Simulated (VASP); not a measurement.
# Pd (Fm-3m) in VASP: a series of runs

Pd is run at these levels: RPBE; tasks: single point.

All numbers are computed with VASP 6.6.1; they aren't measurements. Logs are shortened: lines on timing, memory, paths and dates and some standing lists are left out, and cuts for length are marked.

**1. The cell of the first run**

It takes space group Fm-3m (No. 225, cubic). The conventional cell has a = 3.986 Å, b = 3.986 Å, c = 3.986 Å, α = 90.00°, β = 90.00°, γ = 90.00°. Pd (site symmetry m-3m) has 12 Pd at 2.82 Å within 3.7 Å.

**2. Single point, RPBE**

Input file INCAR:

```
SYSTEM = Pd
PREC = Accurate
ENCUT = 500
EDIFF = 1E-6
ISMEAR = 0
SIGMA = 0.1
LREAL = .False.
LASPH = .True.
NELM = 120
ALGO = Normal
ISIF = 2
LWAVE = .False.
LCHARG = .False.
GGA = RP
NBANDS = 11
GGA_COMPAT = .False.
```

Input file KPOINTS:

```
regular mesh
0
Gamma
  8 8 8
  0 0 0
```

Input file POSCAR:

```
Pd
1.0
    0.0000000000      1.9928131018      1.9928131018
    1.9928131018      0.0000000000      1.9928131018
    1.9928131018      1.9928131018      0.0000000000
Pd
1
Direct
    0.0000000000      0.0000000000      0.0000000000
```

Potentials or basis: VASP PAW PBE potentials, release 64 (Pd).

On the command line:

```console
$ cat potpaw_PBE.64/Pd/POTCAR > POTCAR
$ mpirun -np 1 vasp_std > vasp.out
```

OUTCAR:

```text
SYSTEM = Pd
   PREC = Accurate
   ENCUT = 500
   EDIFF = 1E-6
   ISMEAR = 0
   LREAL = .False.
   LASPH = .True.
   NELM = 120
   ISIF = 2
   GGA = RP

 ion  position               nearest neighbor table
   1  0.000  0.000  0.000-

  LATTYP: Found a face centered cubic cell.
 ALAT       =     3.9856262036

  Lattice vectors:

 A1 = (   0.0000000000,   1.9928131018,   1.9928131018)
 A2 = (   1.9928131018,   0.0000000000,   1.9928131018)
 A3 = (   1.9928131018,   1.9928131018,   0.0000000000)

Analysis of symmetry for initial positions (statically):
=====================================================================
 Subroutine PRICEL returns:
 Original cell was already a primitive cell.

 Routine SETGRP: Setting up the symmetry group for a
 face centered cubic supercell.

 Subroutine GETGRP returns: Found 48 space group operations
 (whereof 48 operations were pure point group operations)
 out of a pool of 48 trial point group operations.

The static configuration has the point symmetry O_h .

Analysis of symmetry for dynamics (positions and initial velocities):
=====================================================================
 Subroutine PRICEL returns:
 Original cell was already a primitive cell.

 Routine SETGRP: Setting up the symmetry group for a
 face centered cubic supercell.

 Subroutine GETGRP returns: Found 48 space group operations
 (whereof 48 operations were pure point group operations)
 out of a pool of 48 trial point group operations.

The dynamic configuration has the point symmetry O_h .

 Subroutine INISYM returns: Found 48 space group operations
 (whereof 48 operations are pure point group operations),
 and found     1 'primitive' translations

----------------------------------------------------------------------------------------

                                     Primitive cell

  volume of cell :      15.8281

  direct lattice vectors                    reciprocal lattice vectors
     0.000000000  1.992813102  1.992813102    -0.250901602  0.250901602  0.250901602
     1.992813102  0.000000000  1.992813102     0.250901602 -0.250901602  0.250901602
     1.992813102  1.992813102  0.000000000     0.250901602  0.250901602 -0.250901602

  length of vectors
     2.818263316  2.818263316  2.818263316     0.434574323  0.434574323  0.434574323

  position of ions in fractional coordinates (direct lattice)
     0.000000000  0.000000000  0.000000000

  ion indices of the primitive-cell ions
   primitive index   ion index
                 1           1
[... 79 lines left out ...]
   ISYM   =      2    0-nonsym 1-usesym 2-fastsym
   POTIM  = 0.5000    time-step for ionic-motion
   TEBEG  =    0.0;   TEEND  =   0.0 temperature during run
   PSTRESS=    0.0 pullay stress
   NELECT =      10.0000    total number of electrons
   NUPDOWN=      -1.0000    fix difference up-down
   EMIN   =  10.00;   EMAX   =-10.00  energy-range for DOS
   EFERMI =   0.00;   METHOD = LEGACY
   ISMEAR =     0;   SIGMA  =   0.10  broadening in eV -4-tet -1-fermi 0-gaus
   EFERMI_NEDOS =   21; number of points for ismear=-14 and -15
   IALGO  =     38    algorithm
   IMIX   =      4    mixing-type and parameters
     AMIX     =   0.40;   BMIX     =  1.00
     AMIX_MAG =   1.60;   BMIX_MAG =  1.00
  volume/ion in A,a.u.               =      15.83       106.81
  Fermi-wavevector in a.u.,A,eV,Ry     =   1.404747  2.654588 26.848587  1.973315
  Thomas-Fermi vector in A             =   2.527278
   LORBIT       =      0    0 simple, 1 ext, 2 COOP (PROOUT), +10 PAW based schemes
   GGA     = RP    functional components
   LHFCALC =     F    Hartree Fock is set to
   AEXX    =    0.0000 exact exchange contribution
   IVDW    =     0    specifies the selected vdW correction
   LEPSILON=     F    determine dielectric tensor
   LRPA    =     F    only Hartree local field effects (RPA)
 non-spin polarized calculation
 Gauss-broadening in eV      SIGMA  =   0.10
  energy-cutoff  :      500.00
  volume of cell :       15.83
 maximum number of plane-waves:       415
 NGX is ok and might be reduce to    24

 number of electron      10.0000001 magnetization

 Free energy of the ion-electron system (eV)
  ---------------------------------------------------
  ext. energy  EPLUGINS =         0.00000000
  ---------------------------------------------------
  free energy    TOTEN  =        -4.61708262 eV

  energy without entropy =       -4.60571650  energy(sigma->0) =       -4.61139956

 E-fermi :   8.8376     XC(G=0): -12.6296

 val. band max:        8.8300957077   @ k =   0.5000   0.2500   0.0000
 cond. band min:       8.9121508107   @ k =   0.5000   0.3750   0.0000
 fundamental gap:      0.0820551030
 Fermi energy:         8.8376327560

 k-point     1 :       0.0000    0.0000    0.0000
  band No.  band energies     occupation
      1       2.1878      2.00000
      2       6.2544      2.00000
      3       6.2544      2.00000
      4       6.2544      2.00000
      5       7.6779      2.00000
      6       7.6779      2.00000
      7      25.8825      0.00000
      8      30.2856      0.00000
      9      30.2856      0.00000
     10      30.2856      0.00000
     11      35.0777      0.00000
[... 309 lines left out ...]
 k-point    24 :      -0.3750    0.2500    0.1250
  band No.  band energies     occupation
      1       4.8770      2.00000
      2       5.5554      2.00000
      3       6.6226      2.00000
      4       7.0292      2.00000
      5       8.6354      1.99577
      6      13.4493      0.00000
      7      15.7102      0.00000
      8      23.9127      0.00000
      9      24.0819      0.00000
     10      29.4070      0.00000
     11      34.7414      0.00000

 [... further k-points ...]

------------------------ aborting loop because EDIFF is reached ----------------------------------------

  FORCE on cell =-STRESS in cart. coord.  units (eV):
  Direction    XX          YY          ZZ          XY          YZ          ZX
  --------------------------------------------------------------------------------------
  -------------------------------------------------------------------------------------
  Total       -0.0118617     -0.0118617     -0.0118617      0.0000000      0.0000000      0.0000000
  in kB       -1.2006775     -1.2006775     -1.2006775      0.0000000      0.0000000      0.0000000
  external PRESSURE =      -1.2006775 kB  Pullay stress =       0.0000000 kB

 VOLUME and BASIS-vectors are now :
 -----------------------------------------------------------------------------
  energy-cutoff  :      500.00
  volume of cell :       15.83
      direct lattice vectors                 reciprocal lattice vectors
     0.000000000  1.992813102  1.992813102    -0.250901602  0.250901602  0.250901602
     1.992813102  0.000000000  1.992813102     0.250901602 -0.250901602  0.250901602
     1.992813102  1.992813102  0.000000000     0.250901602  0.250901602 -0.250901602

 POSITION                                       TOTAL-FORCE (eV/Angst)
 -----------------------------------------------------------------------------------
      0.00000      0.00000      0.00000        -0.000000     -0.000000      0.000000
 -----------------------------------------------------------------------------------
    total drift:                                0.000000      0.000000     -0.000000

  FREE ENERGIE OF THE ION-ELECTRON SYSTEM (eV)
  ---------------------------------------------------
  free  energy   TOTEN  =        -4.6170826180 eV

  energy  without entropy=       -4.6057165021  energy(sigma->0) =       -4.61139956
```

Run time: 3.8 s. Hardware: 1 thread of Intel Xeon 8481C, shared host; peak memory 0.14 GiB.

Results:

| Item | Value |
| --- | --- |
| Free energy | -4.6171 eV |
| Pressure | -0.1 GPa |
| Band gap on the k mesh | zero (bands 5 and 6 overlap by 1.41 eV) |

Caveat: the PAW data sets were made with another functional, which shifts forces and pressure a little.

**3. Single point, RPBE**

This run uses another cell than the first one, of 14.75 Å³/atom.

Input file INCAR:

```
SYSTEM = Pd
ALGO     = Normal         ! electronic algorithm
EDIFF    = 1E-6           ! SCF threshold, eV
ENCUT    = 500            ! plane-wave cutoff, eV
GGA      = RP             ! functional
GGA_COMPAT= .FALSE.      
ISIF     = 2              ! what is computed and relaxed
ISMEAR   = 0              ! smearing method
LASPH    = .TRUE.         ! aspherical terms in the spheres
LCHARG   = .TRUE.         ! write CHGCAR
LELF     = .TRUE.         ! ELF
LREAL    = .FALSE.        ! projectors in reciprocal space
LVHAR    = .TRUE.       
LWAVE    = .FALSE.        ! write WAVECAR
NBANDS   = 11             ! bands
NELM     = 120            ! most SCF steps
PREC     = Accurate       ! precision mode
SIGMA    = 0.1            ! smearing width, eV
```

Input file KPOINTS:

```
k-points
0
G
  8 8 8
  0 0 0
```

Input file POSCAR:

```
Pd
1.0
    0.0000000000      1.9465000000      1.9465000000
    1.9465000000      0.0000000000      1.9465000000
    1.9465000000      1.9465000000      0.0000000000
Pd
1
Direct
    0.0000000000      0.0000000000      0.0000000000
```

Potentials or basis: VASP PAW PBE potentials, release 64 (Pd).

On the command line:

```console
$ cat potpaw_PBE.64/Pd/POTCAR > POTCAR
$ mpirun -np 1 vasp_std > vasp.out
```

Run time: 8.1 s. Hardware: 1 thread of Intel Xeon (Emerald Rapids), shared host; peak memory 0.12 GiB.

Results (log left out):

```
Free energy            : -4.5785 eV
Pressure               : 12.4 GPa
Band gap on the k mesh : zero (bands 5 and 6 overlap by 1.60 eV)
```

Levels at points of the mesh, in eV from the Fermi level:
| k point | band 1 | band 2 | band 3 | band 4 | band 5 | band 6 | band 7 | band 8 | band 9 | band 10 |
| --- | --- | --- | --- | --- | --- | --- | --- | --- | --- | --- |
| (0.00, 0.00, 0.00) | -7.20 | -2.90 | -2.90 | -2.90 | -1.30 | -1.30 | 17.09 | 21.89 | 21.89 | 21.89 |
| (0.50, 0.00, 0.00) | -5.36 | -2.95 | -2.95 | -0.09 | -0.09 | 0.94 | 7.28 | 16.44 | 21.07 | 21.07 |
| (0.50, 0.50, 0.00) | -5.47 | -5.17 | -0.13 | 0.23 | 0.23 | 3.29 | 10.72 | 13.16 | 13.16 | 21.51 |

Caveat: the cell stands under pressure; the PAW data sets were made with another functional, which shifts forces and pressure a little.

The gap in the log of VASP goes by the Fermi energy; the results here count the filled bands.